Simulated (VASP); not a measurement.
# ZrSe2 in VASP: single point with PBE

Aim: the single point of ZrSe2 with PBE.

Program: VASP 6.6.1. These are calculated values, not measurements. Logs are shortened: lines on timing, memory, paths and dates and some standing lists are left out, and cuts for length are marked.

### Step 1. The cell of the first run

The cell holds a slab with vacuum, 3 atoms: a = 3.713 Å, b = 3.713 Å, c = 24.320 Å, α = 90.00°, β = 90.00°, γ = 120.00°.

### Step 2. Single point, PBE

Contents of INCAR:

```
PREC = Accurate
ENCUT = 400
EDIFF = 1E-6
ISMEAR = 0
SIGMA = 0.04
LREAL = F
LASPH = T
NELM = 120
ALGO = Normal
ISIF = 2
LWAVE = F
LCHARG = T
LDIPOL = T
IDIPOL = 3
DIPOL = 0.5 0.5 0.623
GGA = PE
LELF = T
LVHAR = T
LVACPOTAV = T
NBANDS = 19
GGA_COMPAT = F
NELMDL = -8
```

Contents of KPOINTS:

```
regular mesh
0
Gamma
  12 12 1
```

Contents of POSCAR:

```
ZrSe2
1.0
    3.7126624175      0.0000000000      0.0000000000
   -1.8563312088      3.2152599692      0.0000000000
    0.0000000000      0.0000000000     24.3200000000
Se Zr
2 1
Direct
    0.0000000000      0.0000000000      0.5569037025
    0.3333333333      0.6666666667      0.6894154856
    0.6666666667      0.3333333333      0.6231851736
```

Potentials or basis: VASP PAW PBE potentials, release 64 (Se, Zr_sv).

Command:

```console
$ cat potpaw_PBE.64/Se/POTCAR potpaw_PBE.64/Zr_sv/POTCAR > POTCAR
$ mpirun -np 1 vasp_std > vasp.out
```

OUTCAR:

```text
PREC = Accurate
   ENCUT = 400
   EDIFF = 1E-6
   ISMEAR = 0
   LREAL = F
   LASPH = T
   NELM = 120
   ISIF = 2
   GGA = PE
   NELMDL = -8

 ion  position               nearest neighbor table
   1  0.000  0.000  0.557-   3 2.68   3 2.68   3 2.68
   2  0.333  0.667  0.689-   3 2.68   3 2.68   3 2.68
   3  0.667  0.333  0.623-   2 2.68   2 2.68   2 2.68   1 2.68   1 2.68   1 2.68

  LATTYP: Found a hexagonal cell.
 ALAT       =     3.7126624175
 C/A-ratio  =     6.5505551718

  Lattice vectors:

 A1 = (   3.7126624175,   0.0000000000,   0.0000000000)
 A2 = (  -1.8563312088,   3.2152599692,   0.0000000000)
 A3 = (   0.0000000000,   0.0000000000,  24.3200000000)

Analysis of symmetry for initial positions (statically):
=====================================================================
 Subroutine PRICEL returns:
 Original cell was already a primitive cell.

 Routine SETGRP: Setting up the symmetry group for a
 hexagonal supercell.

 Subroutine GETGRP returns: Found  6 space group operations
 (whereof  6 operations were pure point group operations)
 out of a pool of 24 trial point group operations.

The static configuration has the point symmetry C_3v.

Analysis of symmetry for dynamics (positions and initial velocities):
=====================================================================
 Subroutine PRICEL returns:
 Original cell was already a primitive cell.

 Routine SETGRP: Setting up the symmetry group for a
 hexagonal supercell.

 Subroutine GETGRP returns: Found  6 space group operations
 (whereof  6 operations were pure point group operations)
 out of a pool of 24 trial point group operations.

The dynamic configuration has the point symmetry C_3v.

 Subroutine INISYM returns: Found  6 space group operations
 (whereof  6 operations are pure point group operations),
 and found     1 'primitive' translations

----------------------------------------------------------------------------------------

                                     Primitive cell

  volume of cell :     290.3121

  direct lattice vectors                    reciprocal lattice vectors
     3.712662417  0.000000000  0.000000000     0.269348486  0.155508421  0.000000000
    -1.856331209  3.215259969  0.000000000     0.000000000  0.311016841  0.000000000
     0.000000000  0.000000000 24.320000000     0.000000000  0.000000000  0.041118421

  length of vectors
     3.712662417  3.712662417 24.320000000     0.311016841  0.311016841  0.041118421

  position of ions in fractional coordinates (direct lattice)
     0.000000000  0.000000000  0.556903703
     0.333333333  0.666666667  0.689415486
[... 81 lines left out ...]
   POTIM  = 0.5000    time-step for ionic-motion
   TEBEG  =    0.0;   TEEND  =   0.0 temperature during run
   PSTRESS=    0.0 pullay stress
   NELECT =      24.0000    total number of electrons
   NUPDOWN=      -1.0000    fix difference up-down
   EMIN   =  10.00;   EMAX   =-10.00  energy-range for DOS
   EFERMI =   0.00;   METHOD = LEGACY
   ISMEAR =     0;   SIGMA  =   0.04  broadening in eV -4-tet -1-fermi 0-gaus
   EFERMI_NEDOS =   21; number of points for ismear=-14 and -15
   IALGO  =     38    algorithm
   IMIX   =      4    mixing-type and parameters
     AMIX     =   0.40;   BMIX     =  1.00
     AMIX_MAG =   1.60;   BMIX_MAG =  1.00
  volume/ion in A,a.u.               =      96.77       653.04
  Fermi-wavevector in a.u.,A,eV,Ry     =   0.713165  1.347687  6.919988  0.508605
  Thomas-Fermi vector in A             =   1.800732
   LORBIT       =      0    0 simple, 1 ext, 2 COOP (PROOUT), +10 PAW based schemes
   GGA     = PE    functional components
   LHFCALC =     F    Hartree Fock is set to
   AEXX    =    0.0000 exact exchange contribution
   IVDW    =     0    specifies the selected vdW correction
   LEPSILON=     F    determine dielectric tensor
   LRPA    =     F    only Hartree local field effects (RPA)
 non-spin polarized calculation
 Gauss-broadening in eV      SIGMA  =   0.04
  energy-cutoff  :      400.00
  volume of cell :      290.31
 maximum number of plane-waves:      5358
   NGX = 13   NGY = 13   NGZ = 79

 dipolmoment           0.000000      0.000000      0.000007 electrons x Angstroem

 number of electron      23.9999996 magnetization

 dipolmoment           0.000000      0.000000     -0.000196 electrons x Angstroem

 Free energy of the ion-electron system (eV)
  ---------------------------------------------------
  ext. energy  EPLUGINS =         0.00000000
  ---------------------------------------------------
  free energy    TOTEN  =       -19.55901447 eV

  energy without entropy =      -19.55901432  energy(sigma->0) =      -19.55901439

 E-fermi :  -2.7062     XC(G=0):  -2.9044

 val. band max:       -2.8219188438   @ k =   0.0000   0.0000   0.0000
 cond. band min:      -2.5878008530   @ k =   0.5000  -0.0000   0.0000
 fundamental gap:      0.2341179908
 Fermi energy:        -2.7061753951

 k-point     1 :       0.0000    0.0000    0.0000
  band No.  band energies     occupation
      1     -52.2735      2.00000
      2     -30.3327      2.00000
      3     -30.2068      2.00000
      4     -30.2068      2.00000
      5     -15.9968      2.00000
      6     -15.1130      2.00000
[... 395 lines left out ...]
      6     -14.8576      2.00000
[... 11 lines left out ...]
     18       4.3348      0.00000
     19       5.0406      0.00000

------------------------ aborting loop because EDIFF is reached ----------------------------------------

 vacuum level on the upper side and lower side of the slab       (xc-potential included)        -0.119        -0.114

  FORCE on cell =-STRESS in cart. coord.  units (eV):
  Direction    XX          YY          ZZ          XY          YZ          ZX
  --------------------------------------------------------------------------------------
  -------------------------------------------------------------------------------------
  Total        1.6185833      1.6185833      0.3350119     -0.0000000      0.0000000      0.0000000
  in kB        8.9326539      8.9326539      1.8488671     -0.0000000      0.0000000      0.0000000
  external PRESSURE =       6.5713916 kB  Pullay stress =       0.0000000 kB

 VOLUME and BASIS-vectors are now :
 -----------------------------------------------------------------------------
  energy-cutoff  :      400.00
  volume of cell :      290.31
      direct lattice vectors                 reciprocal lattice vectors
     3.712662417  0.000000000  0.000000000     0.269348486  0.155508421  0.000000000
    -1.856331209  3.215259969  0.000000000     0.000000000  0.311016841  0.000000000
     0.000000000  0.000000000 24.320000000     0.000000000  0.000000000  0.041118421

 POSITION                                       TOTAL-FORCE (eV/Angst)
 -----------------------------------------------------------------------------------
      0.00000      0.00000     13.54390        -0.000000     -0.000000     -0.112815
     -0.00000      2.14351     16.76658        -0.000000     -0.000000      0.121997
      1.85633      1.07175     15.15586         0.000000      0.000000     -0.009181
 -----------------------------------------------------------------------------------
    total drift:                               -0.000000      0.000000      0.000024

  FREE ENERGIE OF THE ION-ELECTRON SYSTEM (eV)
  ---------------------------------------------------
  free  energy   TOTEN  =       -19.5590144653 eV

  energy  without entropy=      -19.5590143189  energy(sigma->0) =      -19.55901439

 vacuum level on the upper side and lower side of the slab         2.582         2.585
```

It took 2 min on 1 thread of Intel Xeon 8481C, shared host; peak memory 0.32 GiB.

What came out:

```yaml
Free_energy: -19.5590 eV
Largest_force: 0.122 eV/Å
Band_gap_on_the_k_mesh: 0.23 eV (least direct gap 1.07 eV)
Ionisation_potential_of_the_upper_face: 5.40 eV
```

Forces on the atoms (eV/Å):
```
Se   0.000  0.000 -0.113
Se   0.000  0.000  0.122
Zr   0.000  0.000 -0.009
```

Levels at points of the mesh, in eV from the valence-band top:
| k point | band 8 | band 9 | band 10 | band 11 | band 12 | band 13 | band 14 | band 15 | band 16 | band 17 |
| --- | --- | --- | --- | --- | --- | --- | --- | --- | --- | --- |
| (0.00, 0.00, 0.00) | -2.52 | -2.52 | -1.41 | 0.00 | 0.00 | 1.07 | 1.07 | 1.49 | 4.43 | 4.43 |
| (0.50, 0.00, 0.00) | -3.39 | -2.81 | -2.54 | -1.69 | -1.07 | 0.23 | 2.70 | 3.13 | 4.75 | 5.28 |

Caveat: semilocal functionals underestimate gaps, and a narrow one can read as zero.
